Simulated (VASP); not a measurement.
# YN (Fm-3m) in VASP: equation of state with PBEsol

Aim: the equation of state of YN with PBEsol.

Everything below comes from runs of VASP 6.6.1. Logs are shortened: lines on timing, memory, paths and dates and some standing lists are left out, and cuts for length are marked.

### Step 1. The cell of the first run

Symmetry: Fm-3m, No. 225, cubic system. The conventional cell has a = 4.877 Å, b = 4.877 Å, c = 4.877 Å, α = 90.00°, β = 90.00°, γ = 90.00°. Within 3.2 Å of Y (site symmetry m-3m) lie 6 N at 2.44 Å. N (site symmetry m-3m) has 6 Y at 2.44 Å within 3.2 Å.

### Step 2. Equation of state, PBEsol

Contents of POSCAR.step1:

```
YN
1.0
    0.0000000000      2.3630335662      2.3630335662
    2.3630335662      0.0000000000      2.3630335662
    2.3630335662      2.3630335662      0.0000000000
Y N
1 1
Direct
    0.0000000000      0.0000000000      0.0000000000
    0.5000000000      0.5000000000      0.5000000000
```

Contents of POSCAR.step2:

```
YN
1.0
    0.0000000000      2.3887207261      2.3887207261
    2.3887207261      0.0000000000      2.3887207261
    2.3887207261      2.3887207261      0.0000000000
Y N
1 1
Direct
    0.0000000000      0.0000000000      0.0000000000
    0.5000000000      0.5000000000      0.5000000000
```

Contents of POSCAR.step3:

```
YN
1.0
    0.0000000000      2.4138670027      2.4138670027
    2.4138670027      0.0000000000      2.4138670027
    2.4138670027      2.4138670027      0.0000000000
Y N
1 1
Direct
    0.0000000000      0.0000000000      0.0000000000
    0.5000000000      0.5000000000      0.5000000000
```

Contents of POSCAR.step4:

```
YN
1.0
    0.0000000000      2.4385000000      2.4385000000
    2.4385000000      0.0000000000      2.4385000000
    2.4385000000      2.4385000000      0.0000000000
Y N
1 1
Direct
    0.0000000000      0.0000000000      0.0000000000
    0.5000000000      0.5000000000      0.5000000000
```

Contents of POSCAR.step5:

```
YN
1.0
    0.0000000000      2.4626451346      2.4626451346
    2.4626451346      0.0000000000      2.4626451346
    2.4626451346      2.4626451346      0.0000000000
Y N
1 1
Direct
    0.0000000000      0.0000000000      0.0000000000
    0.5000000000      0.5000000000      0.5000000000
```

Contents of POSCAR.step6:

```
YN
1.0
    0.0000000000      2.4863258675      2.4863258675
    2.4863258675      0.0000000000      2.4863258675
    2.4863258675      2.4863258675      0.0000000000
Y N
1 1
Direct
    0.0000000000      0.0000000000      0.0000000000
    0.5000000000      0.5000000000      0.5000000000
```

Contents of POSCAR.step7:

```
YN
1.0
    0.0000000000      2.5095639047      2.5095639047
    2.5095639047      0.0000000000      2.5095639047
    2.5095639047      2.5095639047      0.0000000000
Y N
1 1
Direct
    0.0000000000      0.0000000000      0.0000000000
    0.5000000000      0.5000000000      0.5000000000
```

Contents of INCAR:

```
GGA = PS
ISMEAR = 0
SIGMA = 0.03
LWAVE = False
LCHARG = False
ISIF = 2
NSW = 0
ENCUT = 670
PREC = Accurate
LASPH = True
LREAL = False
ALGO = Normal
EDIFF = 1E-7
NELM = 120
GGA_COMPAT = False
EFERMI = MIDGAP
```

Contents of KPOINTS:

```
k-points
0
Gamma
  8 8 8
```

Potentials or basis: VASP PAW PBE potentials, release 64 (Y_sv_GW, N_GW).

Run with:

```
$ cat potpaw_PBE.64/Y_sv_GW/POTCAR potpaw_PBE.64/N_GW/POTCAR > POTCAR
$ cp POSCAR.step1 POSCAR
$ mpirun -np 1 vasp_std > vasp.out
$ cp POSCAR.step2 POSCAR
$ mpirun -np 1 vasp_std > vasp.out
$ cp POSCAR.step3 POSCAR
$ mpirun -np 1 vasp_std > vasp.out
$ cp POSCAR.step4 POSCAR
$ mpirun -np 1 vasp_std > vasp.out
$ cp POSCAR.step5 POSCAR
$ mpirun -np 1 vasp_std > vasp.out
$ cp POSCAR.step6 POSCAR
$ mpirun -np 1 vasp_std > vasp.out
$ cp POSCAR.step7 POSCAR
$ mpirun -np 1 vasp_std > vasp.out
```

OUTCAR:

```text
GGA = PS
   ISMEAR = 0
   ISIF = 2
   NSW = 0
   ENCUT = 670
   PREC = Accurate
   LASPH = True
   LREAL = False
   EDIFF = 1E-7
   NELM = 120
   EFERMI = MIDGAP

 Found     29 irreducible k-points:

 Following reciprocal coordinates:
            Coordinates               Weight
  0.000000  0.000000  0.000000      1.000000
  0.125000  0.000000  0.000000      8.000000
  0.250000  0.000000  0.000000      8.000000
  0.375000  0.000000  0.000000      8.000000
  0.500000  0.000000  0.000000      4.000000
  0.125000  0.125000  0.000000      6.000000
   k-points           NKPTS =     29   k-points in BZ     NKDIM =     29   number of bands    NBANDS=     12
   number of dos      NEDOS =    301   number of ions     NIONS =      2
   total plane-waves  NPLWV =  27000
   dimension x,y,z NGX =    30 NGY =   30 NGZ =   30
   dimension x,y,z NGXF=    60 NGYF=   60 NGZF=   60
   ions per type =               1   1
   NGX,Y,Z   is equivalent  to a cutoff of  14.05, 14.05, 14.05 a.u.
   NGXF,Y,Z  is equivalent  to a cutoff of  28.11, 28.11, 28.11 a.u.
 SYSTEM =  unknown system
   PREC   = accura    normal or accurate (medium, high low for compatibility)
   ISTART =      0    job   : 0-new  1-cont  2-samecut
   ICHARG =      2    charge: 1-file 2-atom 10-const
   ISPIN  =      1    spin polarized calculation?
   LNONCOLLINEAR =      F non collinear calculations
   LSORBIT =      F    spin-orbit coupling
   LASPH  =      T    aspherical Exc in radial PAW
   ENCUT  =  670.0 eV  49.24 Ry    7.02 a.u.   7.49  7.49  7.49*2*pi/ulx,y,z
   NELM   =    120;   NELMIN=  2; NELMDL=  0     # of ELM steps
   EDIFF  = 0.1E-06   stopping-criterion for ELM
   LREAL  =      F    real-space projection
   EDIFFG = 0.1E-05   stopping-criterion for IOM
   NSW    =      0    number of steps for IOM
   IBRION =     -1    ionic relax: 0-MD 1-quasi-New 2-CG
   NFREE  =      0    steps in history (QN), initial steepest desc. (CG)
   ISIF   =      2    stress and relaxation
   ISYM   =      2    0-nonsym 1-usesym 2-fastsym
   POTIM  = 0.5000    time-step for ionic-motion
   TEBEG  =    0.0;   TEEND  =   0.0 temperature during run

   SCALEE = 1.0000    scale energy and forces
   PSTRESS=    0.0 pullay stress
   NELECT =      16.0000    total number of electrons
   NUPDOWN=      -1.0000    fix difference up-down
   EMIN   =  10.00;   EMAX   =-10.00  energy-range for DOS
   EFERMI =   0.00;   METHOD = MIDGAP
   ISMEAR =     0;   SIGMA  =   0.03  broadening in eV -4-tet -1-fermi 0-gaus
   EFERMI_NEDOS =   21; number of points for ismear=-14 and -15
   IALGO  =     38    algorithm
   IMIX   =      4    mixing-type and parameters
     AMIX     =   0.40;   BMIX     =  1.00
     AMIX_MAG =   1.60;   BMIX_MAG =  1.00
  volume/ion in A,a.u.               =      15.81       106.66
  Fermi-wavevector in a.u.,A,eV,Ry     =   1.304688  2.465502 23.159973  1.702210
  Thomas-Fermi vector in A             =   2.435607
   LORBIT       =      0    0 simple, 1 ext, 2 COOP (PROOUT), +10 PAW based schemes
   GGA     = PS    functional components
   LHFCALC =     F    Hartree Fock is set to
   AEXX    =    0.0000 exact exchange contribution
   IVDW    =     0    specifies the selected vdW correction
   LEPSILON=     F    determine dielectric tensor
   LRPA    =     F    only Hartree local field effects (RPA)

   CSHIFT  =0.1000    complex shift for real part using Kramers Kronig

   OMEGAMAX=  -1.0    maximum frequency
 non-spin polarized calculation
 Gauss-broadening in eV      SIGMA  =   0.03
  energy-cutoff  :      670.00
  volume of cell :       31.61
 maximum number of plane-waves:      1265
 NGX is ok and might be reduce to    30
   NGX = 15   NGY = 15   NGZ = 15

 number of electron      16.0000002 magnetization

 Free energy of the ion-electron system (eV)
  ---------------------------------------------------
  ext. energy  EPLUGINS =         0.00000000
  ---------------------------------------------------
  free energy    TOTEN  =       -21.19153733 eV

  energy without entropy =      -21.19153733  energy(sigma->0) =      -21.19153733

 E-fermi :   6.8555     XC(G=0): -11.0580

 val. band max:        6.7361719125   @ k =   0.0000   0.0000   0.0000
 cond. band min:       6.9747462948   @ k =   0.5000   0.5000   0.0000
 fundamental gap:      0.2385743823
 Fermi energy:         6.8554591037

 k-point     1 :       0.0000    0.0000    0.0000
  band No.  band energies     occupation
      1     -34.3095      2.00000
      2     -14.0106      2.00000
      3     -14.0106      2.00000
      4     -14.0106      2.00000
      5      -5.9040      2.00000
      6       6.7362      2.00000
      7       6.7362      2.00000
      8       6.7362      2.00000
      9       9.7089      0.00000
     10       9.7089      0.00000
     11       9.7089      0.00000
     12      10.1349      0.00000

 k-point     2 :       0.1250    0.0000    0.0000
  band No.  band energies     occupation
      1     -34.2972      2.00000
      2     -14.1499      2.00000
      3     -14.0208      2.00000
      4     -14.0208      2.00000
      5      -5.6882      2.00000
      6       5.8344      2.00000
      7       6.2808      2.00000
      8       6.2808      2.00000
      9       9.7869      0.00000
     10      10.0547      0.00000
     11      10.0547      0.00000
     12      11.0229      0.00000

 k-point     3 :       0.2500    0.0000    0.0000
  band No.  band energies     occupation
      1     -34.2674      2.00000
      2     -14.4648      2.00000
      3     -14.0453      2.00000
      4     -14.0453      2.00000
      5      -5.1729      2.00000
      6       4.3774      2.00000
      7       5.4820      2.00000
      8       5.4820      2.00000
      9      10.1504      0.00000
     10      10.9390      0.00000
     11      10.9390      0.00000
     12      12.5342      0.00000

 k-point     4 :       0.3750    0.0000    0.0000
  band No.  band energies     occupation
      1     -34.2372      2.00000
      2     -14.7552      2.00000
      3     -14.0694      2.00000
      4     -14.0694      2.00000
      5      -4.6522      2.00000
      6       3.2566      2.00000
      7       4.8856      2.00000
      8       4.8856      2.00000
      9      11.0536      0.00000
     10      12.0552      0.00000
     11      12.0552      0.00000
     12      13.3141      0.00000

 k-point     5 :       0.5000    0.0000    0.0000
  band No.  band energies     occupation
      1     -34.2245      2.00000
      2     -14.8694      2.00000
      3     -14.0794      2.00000
      4     -14.0794      2.00000
      5      -4.4299      2.00000
      6       2.8342      2.00000
      7       4.6728      2.00000
      8       4.6728      2.00000
      9      12.0249      0.00000
     10      12.6522      0.00000
     11      12.6522      0.00000
     12      12.8640      0.00000

 k-point     6 :       0.1250    0.1250    0.0000
  band No.  band energies     occupation
      1     -34.2932      2.00000
      2     -14.1438      2.00000
      3     -14.0483      2.00000
      4     -14.0483      2.00000
      5      -5.6427      2.00000
      6       5.3560      2.00000
      7       6.4767      2.00000
      8       6.4767      2.00000
      9       9.1122      0.00000
     10      10.5437      0.00000
     11      10.5437      0.00000
     12      10.7458      0.00000

 [... further k-points ...]
[... 5 lines left out ...]
  --------------------------------------------------------------------------------------
  -------------------------------------------------------------------------------------
  Total       -2.7155470     -2.7155470     -2.7155470      0.0000000     -0.0000000      0.0000000
  in kB     -137.6395147   -137.6395147   -137.6395147      0.0000000     -0.0000000      0.0000000
  external PRESSURE =    -137.6395147 kB  Pullay stress =       0.0000000 kB

 VOLUME and BASIS-vectors are now :
 -----------------------------------------------------------------------------
  energy-cutoff  :      670.00
  volume of cell :       31.61
      direct lattice vectors                 reciprocal lattice vectors
     0.000000000  2.509563905  2.509563905    -0.199237803  0.199237803  0.199237803
     2.509563905  0.000000000  2.509563905     0.199237803 -0.199237803  0.199237803
     2.509563905  2.509563905  0.000000000     0.199237803  0.199237803 -0.199237803

 POSITION                                       TOTAL-FORCE (eV/Angst)
 -----------------------------------------------------------------------------------
      0.00000      0.00000      0.00000        -0.000000     -0.000000      0.000000
      2.50956      2.50956      2.50956         0.000000      0.000000     -0.000000
 -----------------------------------------------------------------------------------
    total drift:                                0.000000      0.000000      0.000000

  FREE ENERGIE OF THE ION-ELECTRON SYSTEM (eV)
  ---------------------------------------------------
  free  energy   TOTEN  =       -21.1915373343 eV

  energy  without entropy=      -21.1915373343  energy(sigma->0) =      -21.19153733
```

Run time: 90 s. Hardware: 1 thread of Intel Xeon 6975P-C (Granite Rapids), shared host; peak memory 0.18 GiB.

What came out:

* Equilibrium volume: 14.33 Å³/atom
* Bulk modulus: 169 GPa
* Pressure derivative of the bulk modulus: 3.9

Energy against volume, from the lowest point:
| volume (Å³/atom) | energy (meV/atom) |
| --- | --- |
| 13.195 | 53.57 |
| 13.630 | 18.81 |
| 14.065 | 1.69 |
| 14.500 | 0.00 |
| 14.935 | 11.57 |
| 15.370 | 34.50 |
| 15.805 | 67.10 |

Caveat: the PAW data sets were made with another functional, which shifts forces and pressure a little.
